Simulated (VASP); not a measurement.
# SrCo3 (Cmmm) in VASP: single point with PBE

Aim: the single point of SrCo3 with PBE.

Everything below comes from runs of VASP 6.6.1. Logs are shortened: lines on timing, memory, paths and dates and some standing lists are left out, and cuts for length are marked.

## (1) The cell of the first run

The structure is orthorhombic, space group Cmmm (No. 65). The conventional cell has a = 5.638 Å, b = 5.695 Å, c = 4.007 Å, α = 90.00°, β = 90.00°, γ = 90.00°. Within 3.7 Å of Sr (site symmetry mmm) lie 12 Co at 2.82 to 2.85 Å. Within 3.7 Å of Co (site symmetry 2/m) lie 8 Co at 2.82 to 2.85 Å and 4 Sr at 2.83 Å. Co (site symmetry mmm) has 4 Sr at 2.82 to 2.85 Å and 8 Co at 2.83 Å within 3.7 Å.

## (2) Single point, PBE, collinear spin, ferromagnetic start

INCAR reads:

```
SYSTEM = SrCo3
PREC = Accurate ; ENCUT = 520
EDIFF = 1E-6 ; ISMEAR = 0
SIGMA = 0.05 ; LREAL = .FALSE.
LASPH = .TRUE. ; NELM = 150
ALGO = Normal ; ISIF = 2
LWAVE = .FALSE. ; LCHARG = .FALSE.
ISPIN = 2 ; MAGMOM = 0 1.67 1.67 1.67
LORBIT = 11 ; LMAXMIX = 4
GGA = PE ; NBANDS = 30
```

KPOINTS reads:

```
Automatic mesh
0
G
  8 8 8
  0 0 0
```

POSCAR reads:

```
SrCo3
1.0
    4.0068273888      0.0000000000      0.0200341369
    0.0000000000      4.0068273888      0.0000000000
    0.0200341369      0.0000000000      4.0068273888
Sr Co
1 3
Direct
    0.0000000000      0.0000000000      0.0000000000
    0.0000000000      0.5000000000      0.5000000000
    0.5000000000      0.5000000000      0.0000000000
    0.5000000000      0.0000000000      0.5000000000
```

Potentials or basis: VASP PAW PBE potentials, release 64 (Sr_sv, Co).

On the command line:

```sh
cat potpaw_PBE.64/Sr_sv/POTCAR potpaw_PBE.64/Co/POTCAR > POTCAR
mpirun -np 1 vasp_std > vasp.out
```

OUTCAR:

```text
SYSTEM = SrCo3
   PREC = Accurate
   ENCUT = 520
   EDIFF = 1E-6
   ISMEAR = 0
   LREAL = .FALSE.
   LASPH = .TRUE.
   NELM = 150
   ISIF = 2
   ISPIN = 2
   LORBIT = 11
   GGA = PE

 ion  position               nearest neighbor table
   1  0.000  0.000  0.000-   4 2.82   4 2.82   2 2.83   2 2.83   2 2.83   3 2.83   2 2.83   3 2.83
                             3 2.83   3 2.83   4 2.85   4 2.85
   2  0.000  0.500  0.500-   3 2.82   3 2.82   1 2.83   1 2.83   1 2.83   4 2.83   1 2.83   4 2.83
                             4 2.83   4 2.83   3 2.85   3 2.85
   3  0.500  0.500  0.000-   2 2.82   2 2.82   1 2.83   4 2.83   1 2.83   4 2.83   4 2.83   1 2.83
                             4 2.83   1 2.83   2 2.85   2 2.85
   4  0.500  0.000  0.500-   1 2.82   1 2.82   2 2.83   3 2.83   2 2.83   3 2.83   3 2.83   3 2.83
                             2 2.83   2 2.83   1 2.85   1 2.85

  LATTYP: Found a base centered orthorhombic cell.
 ALAT       =     5.6381770872
 B/A-ratio  =     1.0100502512
 C/A-ratio  =     0.7106600816

  Lattice vectors:

 A1 = (  -4.0068273888,   0.0000000000,  -0.0200341369)
 A2 = (   0.0200341369,   0.0000000000,   4.0068273888)
 A3 = (   0.0000000000,   4.0068273888,   0.0000000000)

Analysis of symmetry for initial positions (statically):
=====================================================================
 Subroutine PRICEL returns:
 Original cell was already a primitive cell.

 Routine SETGRP: Setting up the symmetry group for a
 base centered orthorhombic supercell.

 Subroutine GETGRP returns: Found  8 space group operations
 (whereof  8 operations were pure point group operations)
 out of a pool of  8 trial point group operations.

The static configuration has the point symmetry D_2h.

Analysis of symmetry for dynamics (positions and initial velocities):
=====================================================================
 Subroutine PRICEL returns:
 Original cell was already a primitive cell.

 Routine SETGRP: Setting up the symmetry group for a
 base centered orthorhombic supercell.

 Subroutine GETGRP returns: Found  8 space group operations
 (whereof  8 operations were pure point group operations)
 out of a pool of  8 trial point group operations.

The dynamic configuration has the point symmetry D_2h.

Analysis of structural, dynamic, and magnetic symmetry:
=====================================================================
 Subroutine PRICEL returns:
 Original cell was already a primitive cell.

 Routine SETGRP: Setting up the symmetry group for a
 base centered orthorhombic supercell.

 Subroutine GETGRP returns: Found  8 space group operations
 (whereof  8 operations were pure point group operations)
 out of a pool of  8 trial point group operations.

The overall configuration has the point symmetry D_2h.

 Subroutine INISYM returns: Found  8 space group operations
 (whereof  8 operations are pure point group operations),
 and found     1 'primitive' translations

----------------------------------------------------------------------------------------

                                     Primitive cell

  volume of cell :      64.3267

  direct lattice vectors                    reciprocal lattice vectors
     4.006827389  0.000000000  0.020034137     0.249580255  0.000000000 -0.001247901
     0.000000000  4.006827389  0.000000000     0.000000000  0.249574015  0.000000000
     0.020034137  0.000000000  4.006827389    -0.001247901  0.000000000  0.249580255

  length of vectors
     4.006877474  4.006827389  4.006877474     0.249583375  0.249574015  0.249583375

  position of ions in fractional coordinates (direct lattice)
     0.000000000  0.000000000  0.000000000
     0.000000000  0.500000000  0.500000000
     0.500000000  0.500000000  0.000000000
     0.500000000  0.000000000  0.500000000

  ion indices of the primitive-cell ions
   primitive index   ion index
                 1           1
                 2           2
                 3           3
                 4           4

----------------------------------------------------------------------------------------

 KPOINTS: Automatic mesh

Automatic generation of k-mesh.
 Grid dimensions read from file:
[... 23 lines left out ...]
  0.125000  0.000000 -0.000000      4.000000
  0.250000  0.000000 -0.000000      4.000000
  0.375000  0.000000 -0.000000      4.000000
  0.500000  0.000000 -0.000000      2.000000
  0.000000  0.125000  0.000000      2.000000
[... 16 lines left out ...]
  0.250000  0.500000 -0.000000      4.000000
  0.375000  0.500000 -0.000000      4.000000
 [... further k-points ...]
   k-points           NKPTS =    105   k-points in BZ     NKDIM =    105   number of bands    NBANDS=     30
   number of dos      NEDOS =    301   number of ions     NIONS =      4
   total plane-waves  NPLWV =  27000
   dimension x,y,z NGX =    30 NGY =   30 NGZ =   30
   dimension x,y,z NGXF=    60 NGYF=   60 NGZF=   60
   ions per type =               1   3
   NGX,Y,Z   is equivalent  to a cutoff of  12.45, 12.45, 12.45 a.u.
   NGXF,Y,Z  is equivalent  to a cutoff of  24.89, 24.89, 24.89 a.u.
 SYSTEM =  SrCo3
   PREC   = accura    normal or accurate (medium, high low for compatibility)
   ISTART =      0    job   : 0-new  1-cont  2-samecut
   ICHARG =      2    charge: 1-file 2-atom 10-const
   ISPIN  =      2    spin polarized calculation?
   LNONCOLLINEAR =      F non collinear calculations
   LSORBIT =      F    spin-orbit coupling
   LASPH  =      T    aspherical Exc in radial PAW
   ENCUT  =  520.0 eV  38.22 Ry    6.18 a.u.   7.45  7.45  7.45*2*pi/ulx,y,z
   NELM   =    150;   NELMIN=  2; NELMDL= -5     # of ELM steps
   EDIFF  = 0.1E-05   stopping-criterion for ELM
   LREAL  =      F    real-space projection
   EDIFFG = 0.1E-04   stopping-criterion for IOM
   NSW    =      0    number of steps for IOM
   IBRION =     -1    ionic relax: 0-MD 1-quasi-New 2-CG
   NFREE  =      0    steps in history (QN), initial steepest desc. (CG)
   ISIF   =      2    stress and relaxation
   ISYM   =      2    0-nonsym 1-usesym 2-fastsym
   POTIM  = 0.5000    time-step for ionic-motion
   TEBEG  =    0.0;   TEEND  =   0.0 temperature during run
   PSTRESS=    0.0 pullay stress
   NELECT =      37.0000    total number of electrons
   NUPDOWN=      -1.0000    fix difference up-down
   EMIN   =  10.00;   EMAX   =-10.00  energy-range for DOS
   EFERMI =   0.00;   METHOD = LEGACY
   ISMEAR =     0;   SIGMA  =   0.05  broadening in eV -4-tet -1-fermi 0-gaus
   EFERMI_NEDOS =   21; number of points for ismear=-14 and -15
   IALGO  =     38    algorithm
   IMIX   =      4    mixing-type and parameters
     AMIX     =   0.40;   BMIX     =  1.00
     AMIX_MAG =   1.60;   BMIX_MAG =  1.00
  volume/ion in A,a.u.               =      16.08       108.52
  Fermi-wavevector in a.u.,A,eV,Ry     =   1.361481  2.572827 25.220190  1.853632
  Thomas-Fermi vector in A             =   2.488054
   LORBIT       =     11    0 simple, 1 ext, 2 COOP (PROOUT), +10 PAW based schemes
   GGA     = PE    functional components
   LHFCALC =     F    Hartree Fock is set to
   AEXX    =    0.0000 exact exchange contribution
   IVDW    =     0    specifies the selected vdW correction
   LEPSILON=     F    determine dielectric tensor
   LRPA    =     F    only Hartree local field effects (RPA)
 spin polarized calculation
 Gauss-broadening in eV      SIGMA  =   0.05
  energy-cutoff  :      520.00
  volume of cell :       64.33
 maximum number of plane-waves:      1759
 NGX is ok and might be reduce to    30

 number of electron      36.9999988 magnetization       4.1534856

 Free energy of the ion-electron system (eV)
  ---------------------------------------------------
  ext. energy  EPLUGINS =         0.00000000
  ---------------------------------------------------
  free energy    TOTEN  =       -19.24206649 eV

  energy without entropy =      -19.23582538  energy(sigma->0) =      -19.23894593

 E-fermi :   6.2185     XC(G=0): -11.5017

 val. band max:        6.2132418579   @ k =  -0.3750   0.0000   0.2500
 cond. band min:       6.2263048168   @ k =  -0.3750   0.5000   0.2500
 fundamental gap:      0.0130629589
 Fermi energy:         6.2184657021

 spin component 1

 k-point     1 :       0.0000    0.0000    0.0000
  band No.  band energies     occupation
      1     -27.3467      1.00000
      2      -9.5452      1.00000
      3      -9.5384      1.00000
      4      -9.5318      1.00000
      5       0.0138      1.00000
      6       2.7006      1.00000
[... 781 lines left out ...]
     29      14.7391      0.00000
     30      15.5702      0.00000

 [... further k-points ...]

 spin component 2

 k-point     1 :       0.0000    0.0000    0.0000
  band No.  band energies     occupation
      1     -27.4187      1.00000
      2      -9.6376      1.00000
      3      -9.6309      1.00000
      4      -9.6245      1.00000
      5       0.0261      1.00000
      6       3.6196      1.00000
[... 781 lines left out ...]
     29      15.0965      0.00000
     30      15.8097      0.00000

 [... further k-points ...]

------------------------ aborting loop because EDIFF is reached ----------------------------------------

  FORCE on cell =-STRESS in cart. coord.  units (eV):
  Direction    XX          YY          ZZ          XY          YZ          ZX
  --------------------------------------------------------------------------------------
  -------------------------------------------------------------------------------------
  Total        0.2277930      0.2329096      0.2277930      0.0000000      0.0000000     -0.1160651
  in kB        5.6736153      5.8010555      5.6736153      0.0000000      0.0000000     -2.8908219
  external PRESSURE =       5.7160953 kB  Pullay stress =       0.0000000 kB

 VOLUME and BASIS-vectors are now :
 -----------------------------------------------------------------------------
  energy-cutoff  :      520.00
  volume of cell :       64.33
      direct lattice vectors                 reciprocal lattice vectors
     4.006827389  0.000000000  0.020034137     0.249580255  0.000000000 -0.001247901
     0.000000000  4.006827389  0.000000000     0.000000000  0.249574015  0.000000000
     0.020034137  0.000000000  4.006827389    -0.001247901  0.000000000  0.249580255

 POSITION                                       TOTAL-FORCE (eV/Angst)
 -----------------------------------------------------------------------------------
      0.00000      0.00000      0.00000        -0.000000      0.000000      0.000000
      0.01002      2.00341      2.00341         0.000000      0.000000      0.000000
      2.00341      2.00341      0.01002        -0.000000      0.000000      0.000000
      2.01343      0.00000      2.01343        -0.000000      0.000000      0.000000
 -----------------------------------------------------------------------------------
    total drift:                                0.000000      0.000000     -0.000000

  FREE ENERGIE OF THE ION-ELECTRON SYSTEM (eV)
  ---------------------------------------------------
  free  energy   TOTEN  =       -19.2420664855 eV

  energy  without entropy=      -19.2358253816  energy(sigma->0) =      -19.23894593

 total charge

# of ion       s       p       d       tot
------------------------------------------
    1        2.075   5.767   0.487   8.329
    2        0.426   0.257   7.287   7.971
    3        0.426   0.257   7.287   7.971
    4        0.426   0.257   7.288   7.972
--------------------------------------------------
tot          3.354   6.540  22.349  32.242

 magnetization (x)

# of ion       s       p       d       tot
------------------------------------------
    1       -0.005  -0.024  -0.084  -0.114
    2       -0.010  -0.018   1.524   1.496
    3       -0.010  -0.018   1.524   1.496
    4       -0.010  -0.018   1.523   1.494
--------------------------------------------------
tot         -0.036  -0.079   4.488   4.372
```

Run time: 6.7 min. Hardware: 1 thread of Intel Xeon 6975P-C, shared host; peak memory 0.41 GiB.

What came out:

```
Free energy                                           : -19.2421 eV
Pressure                                              : 0.6 GPa
Net moment                                            : 4.15 μB per cell
Site moments                                          : Sr -0.11; Co +1.50, +1.49 (each value once) μB
Valence electrons inside the program's atomic spheres : Sr 8.33; Co 7.97
```

Stress tensor (GPa, compression positive):
```
 0.57  0.00 -0.29
 0.00  0.58  0.00
-0.29  0.00  0.57
```

Levels at points of the mesh, in eV from the Fermi level:
Spin up:
```csv
k point,band 19,band 20,band 21,band 22,band 23,band 24
"(0.00, 0.00, 0.00)",-0.65,-0.65,3.06,3.06,3.23,3.27
"(0.50, 0.00, 0.00)",-1.09,-1.09,-0.65,2.63,2.63,2.95
"(0.00, 0.50, 0.00)",-1.10,-1.08,-0.65,2.61,2.65,2.95
"(0.50, 0.50, 0.00)",-1.25,-0.97,-0.27,1.07,1.07,3.90
"(0.50, 0.00, 0.50)",-1.25,-0.97,-0.27,1.01,1.14,3.87
"(0.50, 0.50, 0.50)",-0.80,-0.37,1.57,1.61,1.67,2.38
```
Spin down:
| k point | band 15 | band 16 | band 17 | band 18 | band 19 | band 20 |
| --- | --- | --- | --- | --- | --- | --- |
| (0.00, 0.00, 0.00) | 0.61 | 0.61 | 0.79 | 0.79 | 0.80 | 1.06 |
| (0.50, 0.00, 0.00) | -0.04 | -0.04 | 0.01 | 0.10 | 0.27 | 0.72 |
| (0.00, 0.50, 0.00) | -0.06 | -0.03 | 0.01 | 0.10 | 0.27 | 0.72 |
| (0.50, 0.50, 0.00) | -0.42 | -0.16 | -0.01 | 0.11 | 0.13 | 0.13 |
| (0.50, 0.00, 0.50) | -0.43 | -0.16 | -0.01 | 0.11 | 0.12 | 0.12 |
| (0.50, 0.50, 0.50) | -0.17 | -0.14 | -0.11 | 0.83 | 0.85 | 0.86 |
